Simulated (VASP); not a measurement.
# CrO2 in VASP: further runs

The runs below take CrO2 through single point, with PBE, r2SCAN.

Everything below comes from runs of VASP 6.6.1. Logs are shortened: lines on timing, memory, paths and dates and some standing lists are left out, and cuts for length are marked.

## (1) The cell of the first run

The cell holds a slab with vacuum, 3 atoms: a = 2.599 Å, b = 2.599 Å, c = 28.815 Å, α = 90.00°, β = 90.00°, γ = 120.00°.

## (2) Single point, PBE

The input, INCAR:

```
  PREC = Accurate
  ENCUT = 520
  EDIFF = 1E-7
  ISMEAR = 0
  SIGMA = 0.01
  LREAL = False
  LASPH = True
  NELM = 100
  ALGO = Normal
  ISIF = 2
  LWAVE = False
  LCHARG = False
  LDIPOL = True
  IDIPOL = 3
  DIPOL = 0.5 0.5 0.312
  GGA = PE
  NBANDS = 19
```

The input, KPOINTS:

```
Automatic mesh
0
Gamma
  12 12 1
```

The input, POSCAR:

```
CrO2
1.0
    2.5992216588      0.0000000000      0.0000000000
   -1.2996108294      2.2509919866      0.0000000000
    0.0000000000      0.0000000000     28.8147732808
Cr O
1 2
Direct
    0.3333333333      0.6666666667      0.3123397818
    0.6666666667      0.3333333333      0.3520775872
    0.6666666667      0.3333333333      0.2726019764
```

Potentials or basis: VASP PAW PBE potentials, release 64 (Cr_pv, O).

Run with:

```sh
cat potpaw_PBE.64/Cr_pv/POTCAR potpaw_PBE.64/O/POTCAR > POTCAR
mpirun -np 1 vasp_std > vasp.out
```

OUTCAR:

```text
PREC = Accurate
   ENCUT = 520
   EDIFF = 1E-7
   ISMEAR = 0
   LREAL = False
   LASPH = True
   NELM = 100
   ISIF = 2
   GGA = PE

 ion  position               nearest neighbor table
   1  0.333  0.667  0.312-   2 1.89   3 1.89   2 1.89   3 1.89   2 1.89   3 1.89
   2  0.667  0.333  0.352-   1 1.89   1 1.89   1 1.89
   3  0.667  0.333  0.273-   1 1.89   1 1.89   1 1.89

  LATTYP: Found a hexagonal cell.
 ALAT       =     2.5992216588
 C/A-ratio  =    11.0859238123

  Lattice vectors:

 A1 = (   2.5992216588,   0.0000000000,   0.0000000000)
 A2 = (  -1.2996108294,   2.2509919866,   0.0000000000)
 A3 = (   0.0000000000,   0.0000000000,  28.8147732808)

Analysis of symmetry for initial positions (statically):
=====================================================================
 Subroutine PRICEL returns:
 Original cell was already a primitive cell.

 Routine SETGRP: Setting up the symmetry group for a
 hexagonal supercell.

 Subroutine GETGRP returns: Found 12 space group operations
 (whereof  6 operations were pure point group operations)
 out of a pool of 24 trial point group operations.

The static configuration has the point symmetry C_3v.
 The point group associated with its full space group is D_3h.

Analysis of symmetry for dynamics (positions and initial velocities):
=====================================================================
 Subroutine PRICEL returns:
 Original cell was already a primitive cell.

 Routine SETGRP: Setting up the symmetry group for a
 hexagonal supercell.

 Subroutine GETGRP returns: Found 12 space group operations
 (whereof  6 operations were pure point group operations)
 out of a pool of 24 trial point group operations.

The dynamic configuration has the point symmetry C_3v.
 The point group associated with its full space group is D_3h.

 Subroutine INISYM returns: Found 12 space group operations
 (whereof  6 operations are pure point group operations),
 and found     1 'primitive' translations

----------------------------------------------------------------------------------------

                                     Primitive cell

  volume of cell :     168.5903

  direct lattice vectors                    reciprocal lattice vectors
     2.599221659  0.000000000  0.000000000     0.384730558  0.222124291  0.000000000
    -1.299610829  2.250991987  0.000000000     0.000000000  0.444248583  0.000000000
     0.000000000  0.000000000 28.814773281     0.000000000  0.000000000  0.034704420

  length of vectors
     2.599221659  2.599221659 28.814773281     0.444248583  0.444248583  0.034704420

  position of ions in fractional coordinates (direct lattice)
     0.333333333  0.666666667  0.312339782
     0.666666667  0.333333333  0.352077587
     0.666666667  0.333333333  0.272601976

  ion indices of the primitive-cell ions
   primitive index   ion index
                 1           1
                 2           2
                 3           3

----------------------------------------------------------------------------------------

 KPOINTS: Automatic mesh

Automatic generation of k-mesh.
 Grid dimensions read from file:
 generate k-points for:   12   12    1

 Generating k-lattice:

  Cartesian coordinates                     Fractional coordinates (reciprocal lattice)
     0.032060880  0.018510358  0.000000000     0.083333333  0.000000000  0.000000000
     0.000000000  0.037020715  0.000000000     0.000000000  0.083333333  0.000000000
     0.000000000  0.000000000  0.034704420     0.000000000  0.000000000  1.000000000

  Length of vectors
     0.037020715  0.037020715  0.034704420

  Shift w.r.t. Gamma in fractional coordinates (k-lattice)
     0.000000000  0.000000000  0.000000000

 Subroutine IBZKPT returns following result:
 ===========================================

 Found     19 irreducible k-points:

 Following reciprocal coordinates:
            Coordinates               Weight
  0.000000  0.000000  0.000000      1.000000
  0.083333 -0.000000  0.000000      6.000000
  0.166667 -0.000000  0.000000      6.000000
  0.250000 -0.000000  0.000000      6.000000
  0.333333 -0.000000  0.000000      6.000000
  0.416667 -0.000000  0.000000      6.000000
[... 11 lines left out ...]
  0.333333  0.250000  0.000000     12.000000
  0.333333  0.333333  0.000000      2.000000
   k-points           NKPTS =     19   k-points in BZ     NKDIM =     19   number of bands    NBANDS=     19
   number of dos      NEDOS =    301   number of ions     NIONS =      3
   total plane-waves  NPLWV =  86400
   dimension x,y,z NGX =    20 NGY =   20 NGZ =  216
   dimension x,y,z NGXF=    40 NGYF=   40 NGZF=  432
   ions per type =               1   2
   NGX,Y,Z   is equivalent  to a cutoff of  12.79, 12.79, 12.46 a.u.
   NGXF,Y,Z  is equivalent  to a cutoff of  25.58, 25.58, 24.92 a.u.
 SYSTEM =  unknown system
   PREC   = accura    normal or accurate (medium, high low for compatibility)
   ISTART =      0    job   : 0-new  1-cont  2-samecut
   ICHARG =      2    charge: 1-file 2-atom 10-const
   ISPIN  =      1    spin polarized calculation?
   LNONCOLLINEAR =      F non collinear calculations
   LSORBIT =      F    spin-orbit coupling
   LASPH  =      T    aspherical Exc in radial PAW
   ENCUT  =  520.0 eV  38.22 Ry    6.18 a.u.   4.83  4.83 53.58*2*pi/ulx,y,z
   NELM   =    100;   NELMIN=  2; NELMDL= -5     # of ELM steps
   EDIFF  = 0.1E-06   stopping-criterion for ELM
   LREAL  =      F    real-space projection
   EDIFFG = 0.1E-05   stopping-criterion for IOM
   NSW    =      0    number of steps for IOM
   IBRION =     -1    ionic relax: 0-MD 1-quasi-New 2-CG
   NFREE  =      0    steps in history (QN), initial steepest desc. (CG)
   ISIF   =      2    stress and relaxation
   ISYM   =      2    0-nonsym 1-usesym 2-fastsym
   POTIM  = 0.5000    time-step for ionic-motion
   TEBEG  =    0.0;   TEEND  =   0.0 temperature during run
   PSTRESS=    0.0 pullay stress
   NELECT =      24.0000    total number of electrons
   NUPDOWN=      -1.0000    fix difference up-down
   EMIN   =  10.00;   EMAX   =-10.00  energy-range for DOS
   EFERMI =   0.00;   METHOD = LEGACY
   ISMEAR =     0;   SIGMA  =   0.01  broadening in eV -4-tet -1-fermi 0-gaus
   EFERMI_NEDOS =   21; number of points for ismear=-14 and -15
   IALGO  =     38    algorithm
   IMIX   =      4    mixing-type and parameters
     AMIX     =   0.40;   BMIX     =  1.00
     AMIX_MAG =   1.60;   BMIX_MAG =  1.00
  volume/ion in A,a.u.               =      56.20       379.23
  Fermi-wavevector in a.u.,A,eV,Ry     =   0.854806  1.615350  9.941695  0.730694
  Thomas-Fermi vector in A             =   1.971459
   LORBIT       =      0    0 simple, 1 ext, 2 COOP (PROOUT), +10 PAW based schemes
   GGA     = PE    functional components
   LHFCALC =     F    Hartree Fock is set to
   AEXX    =    0.0000 exact exchange contribution
   IVDW    =     0    specifies the selected vdW correction
   LEPSILON=     F    determine dielectric tensor
   LRPA    =     F    only Hartree local field effects (RPA)
 non-spin polarized calculation
 Gauss-broadening in eV      SIGMA  =   0.01
  energy-cutoff  :      520.00
  volume of cell :      168.59
 maximum number of plane-waves:      4581
 NGX is ok and might be reduce to    20
   NGX =  9   NGY =  9   NGZ =107

 dipolmoment           0.000000      0.000000     -0.000007 electrons x Angstroem

 number of electron      24.0000007 magnetization

 dipolmoment           0.000000      0.000000      0.000000 electrons x Angstroem

 Free energy of the ion-electron system (eV)
  ---------------------------------------------------
  ext. energy  EPLUGINS =         0.00000000
  ---------------------------------------------------
  free energy    TOTEN  =       -24.61801983 eV

  energy without entropy =      -24.61801983  energy(sigma->0) =      -24.61801983

 E-fermi :  -4.9838     XC(G=0):  -2.2993

 val. band max:       -5.0564315106   @ k =   0.0000   0.0000   0.0000
 cond. band min:      -4.6611882994   @ k =   0.3333   0.3333   0.0000
 fundamental gap:      0.3952432113
 Fermi energy:        -4.9837670207

 k-point     1 :       0.0000    0.0000    0.0000
  band No.  band energies     occupation
      1     -49.4476      2.00000
      2     -49.2095      2.00000
      3     -49.2095      2.00000
      4     -25.7653      2.00000
      5     -23.8889      2.00000
      6     -12.2106      2.00000
[... 11 lines left out ...]
     18       1.3802      0.00000
     19       1.8894      0.00000

 k-point     2 :       0.0833   -0.0000    0.0000
  band No.  band energies     occupation
      1     -49.4381      2.00000
      2     -49.2550      2.00000
      3     -49.2191      2.00000
      4     -25.6598      2.00000
      5     -23.8664      2.00000
      6     -12.0917      2.00000
[... 11 lines left out ...]
     18       1.6778      0.00000
     19       2.0914      0.00000

 k-point     3 :       0.1667   -0.0000    0.0000
  band No.  band energies     occupation
      1     -49.4120      2.00000
      2     -49.3780      2.00000
      3     -49.2453      2.00000
      4     -25.3683      2.00000
      5     -23.8031      2.00000
      6     -11.8333      2.00000
[... 11 lines left out ...]
     18       2.4138      0.00000
     19       2.6889      0.00000

 k-point     4 :       0.2500   -0.0000    0.0000
  band No.  band energies     occupation
      1     -49.5431      2.00000
      2     -49.3763      2.00000
      3     -49.2810      2.00000
      4     -24.9612      2.00000
      5     -23.7128      2.00000
      6     -11.8225      2.00000
[... 297 lines left out ...]
     18       6.5155      0.00000
     19       6.9884      0.00000

 k-point    18 :       0.3333    0.2500    0.0000
  band No.  band energies     occupation
      1     -49.7516      2.00000
      2     -49.5418      2.00000
      3     -49.2914      2.00000
      4     -23.9618      2.00000
      5     -23.4476      2.00000
      6     -12.0780      2.00000
[... 11 lines left out ...]
     18       6.6264      0.00000
     19       8.8050      0.00000

 k-point    19 :       0.3333    0.3333    0.0000
  band No.  band energies     occupation
      1     -49.7066      2.00000
      2     -49.6140      2.00000
      3     -49.2866      2.00000
      4     -23.9058      2.00000
      5     -23.4268      2.00000
      6     -12.2446      2.00000
[... 11 lines left out ...]
     18       6.6811      0.00000
     19      10.2502      0.00000

------------------------ aborting loop because EDIFF is reached ----------------------------------------

 vacuum level on the upper side and lower side of the slab       (xc-potential included)        -0.009        -0.009

  FORCE on cell =-STRESS in cart. coord.  units (eV):
  Direction    XX          YY          ZZ          XY          YZ          ZX
  --------------------------------------------------------------------------------------
  -------------------------------------------------------------------------------------
  Total        1.4118899      1.4118899      1.4143684      0.0000000      0.0000000      0.0000000
  in kB       13.4177264     13.4177264     13.4412805      0.0000000      0.0000000      0.0000000
  external PRESSURE =      13.4255777 kB  Pullay stress =       0.0000000 kB

 VOLUME and BASIS-vectors are now :
 -----------------------------------------------------------------------------
  energy-cutoff  :      520.00
  volume of cell :      168.59
      direct lattice vectors                 reciprocal lattice vectors
     2.599221659  0.000000000  0.000000000     0.384730558  0.222124291  0.000000000
    -1.299610829  2.250991987  0.000000000     0.000000000  0.444248583  0.000000000
     0.000000000  0.000000000 28.814773281     0.000000000  0.000000000  0.034704420

 POSITION                                       TOTAL-FORCE (eV/Angst)
 -----------------------------------------------------------------------------------
     -0.00000      1.50066      9.00000        -0.000000      0.000000      0.000000
      1.29961      0.75033     10.14504         0.000000     -0.000000      0.643545
      1.29961      0.75033      7.85496         0.000000     -0.000000     -0.643545
 -----------------------------------------------------------------------------------
    total drift:                               -0.000001      0.000000     -0.000176

  FREE ENERGIE OF THE ION-ELECTRON SYSTEM (eV)
  ---------------------------------------------------
  free  energy   TOTEN  =       -24.6180198313 eV

  energy  without entropy=      -24.6180198313  energy(sigma->0) =      -24.61801983

 vacuum level on the upper side and lower side of the slab         2.145         2.145
```

Run time: 82 s. Hardware: 1 thread of Intel Xeon Platinum 8375C at 2.90GHz (Ice Lake), shared host; peak memory 0.29 GiB.

Results:

```
Free energy            : -24.6180 eV
Largest force          : 0.644 eV/Å
Band gap on the k mesh : 0.40 eV, indirect (least direct gap 1.65 eV)
```

Forces on the atoms (eV/Å):
```
Cr   0.000  0.000  0.000
O    0.000  0.000  0.644
O    0.000  0.000 -0.644
```

## (3) Single point, r2SCAN

POSCAR is that of step 2.

The input, INCAR.step1:

```
SYSTEM = CrO2
ALGO = Normal ; DIPOL = 0.5 0.5 0.312
EDIFF = 1E-4 ; ENCUT = 520
GGA = PE ; IDIPOL = 3
ISMEAR = 0 ; LASPH = .True.
LCHARG = .False. ; LDIPOL = .True.
LREAL = .False. ; LWAVE = .True.
NBANDS = 19 ; NELM = 100
PREC = Accurate ; SIGMA = 0.01
```

The input, INCAR.step2:

```
SYSTEM = CrO2
ALGO = Normal ; DIPOL = 0.5 0.5 0.312
EDIFF = 1E-7 ; ENCUT = 520
IDIPOL = 3 ; ISIF = 2
ISMEAR = 0 ; ISTART = 1
LASPH = .True. ; LCHARG = .True.
LDIPOL = .True. ; LELF = .True.
LMIXTAU = .True. ; LREAL = .False.
LVACPOTAV = .True. ; LVHAR = .True.
LWAVE = .False. ; METAGGA = R2SCAN
NBANDS = 19 ; NELM = 100
PREC = Accurate ; SIGMA = 0.01
```

The input, KPOINTS:

```
k-points
0
Gamma
  12 12 1
  0 0 0
```

Potentials or basis: VASP PAW PBE potentials, release 64 (Cr_pv, O).

Run with:

```sh
cat potpaw_PBE.64/Cr_pv/POTCAR potpaw_PBE.64/O/POTCAR > POTCAR
cp INCAR.step1 INCAR
mpirun -np 1 vasp_std > vasp.out
cp INCAR.step2 INCAR
mpirun -np 1 vasp_std > vasp.out
```

Wall time 6.8 min (1 thread of Intel Xeon Platinum 8375C at 2.90GHz (Ice Lake), shared host); peak memory 0.34 GiB.

It converged, with:

| Item | Value |
| --- | --- |
| Free energy | -32.2815 eV |
| Largest force | 0.169 eV/Å |
| Band gap on the k mesh | 0.43 eV, indirect (least direct gap 1.65 eV) |
| Ionisation potential of the upper face | 7.56 eV |

Forces on the atoms (eV/Å):
```
Cr   0.000  0.000  0.000
O    0.000  0.000  0.169
O    0.000  0.000 -0.169
```

Levels at points of the mesh, in eV from the valence-band top:
```
           k point  band 9  band 10  band 11  band 12  band 13  band 14  band 15  band 16
(0.00, 0.00, 0.00)   -3.44    -3.44    -2.76     0.00     1.88     1.88     1.97     1.97
(0.50, 0.00, 0.00)   -5.15    -3.22    -2.78    -1.12     1.19     1.42     2.08     3.03
```

Caveat: the PAW data sets were made with another functional, which shifts forces and pressure a little. Spin polarisation is off, so any magnetic state and its effect on volume and gap are missing.

## (4) Single point, PBE

The input, INCAR:

```
  PREC = Accurate
  ENCUT = 520
  EDIFF = 1E-6
  ISMEAR = 0
  SIGMA = 0.01
  LREAL = False
  LASPH = True
  NELM = 120
  ALGO = Normal
  ISIF = 2
  LWAVE = False
  LCHARG = False
  LDIPOL = True
  IDIPOL = 3
  DIPOL = 0.5 0.5 0.312
  GGA = PE
  NBANDS = 20
  GGA_COMPAT = False
  NELMDL = -8
```

The input, KPOINTS:

```
Automatic mesh
0
Gamma
  12 12 1
```

POSCAR is that of step 3.

Potentials or basis: VASP PAW PBE potentials, release 64 (Cr_sv, O).

Run with:

```sh
cat potpaw_PBE.64/Cr_sv/POTCAR potpaw_PBE.64/O/POTCAR > POTCAR
mpirun -np 1 vasp_std > vasp.out
```

Wall time 68 s (1 thread of Intel Xeon 6975P-C (Granite Rapids), shared host); peak memory 0.29 GiB.

Results (log left out):

* Free energy: -24.7928 eV
* Largest force: 0.530 eV/Å
* Band gap on the k mesh: 0.40 eV, indirect (least direct gap 1.67 eV)

Forces in eV/Å, atoms in the order of the input:
```
Cr   0.000  0.000  0.000
O    0.000  0.000  0.530
O    0.000  0.000 -0.530
```

Levels at points of the mesh, in eV from the valence-band top:
| k point | band 10 | band 11 | band 12 | band 13 | band 14 | band 15 | band 16 | band 17 |
| --- | --- | --- | --- | --- | --- | --- | --- | --- |
| (0.00, 0.00, 0.00) | -3.37 | -3.37 | -2.68 | 0.00 | 1.70 | 1.70 | 1.75 | 1.75 |
| (0.50, 0.00, 0.00) | -5.03 | -3.13 | -2.68 | -1.15 | 1.06 | 1.34 | 2.76 | 3.25 |

Spin polarisation is off, so any magnetic state and its effect on volume and gap are missing.

## (5) Overview

| level | potentials or basis | second run | gap on the mesh (eV) | largest force (eV/Å) |
| --- | --- | --- | --- | --- |
| PBE | VASP PAW PBE potentials, release 64 (Cr_pv, O) | - | 0.40 | 0.64 |
| r2SCAN | VASP PAW PBE potentials, release 64 (Cr_pv, O) | - | 0.43 | 0.17 |
| PBE | VASP PAW PBE potentials, release 64 (Cr_sv, O) | valence_matched | 0.40 | 0.53 |

Alike in all rows: task single point; no spin polarisation; cell as given; k mesh 12 × 12 × 1; cutoff (eV) 520; smearing gaussian 0.01 eV.

Caveats: the PAW data sets were made with another functional, which shifts forces and pressure a little (some runs).

Absolute energies hang on the potentials; compare differences alone.
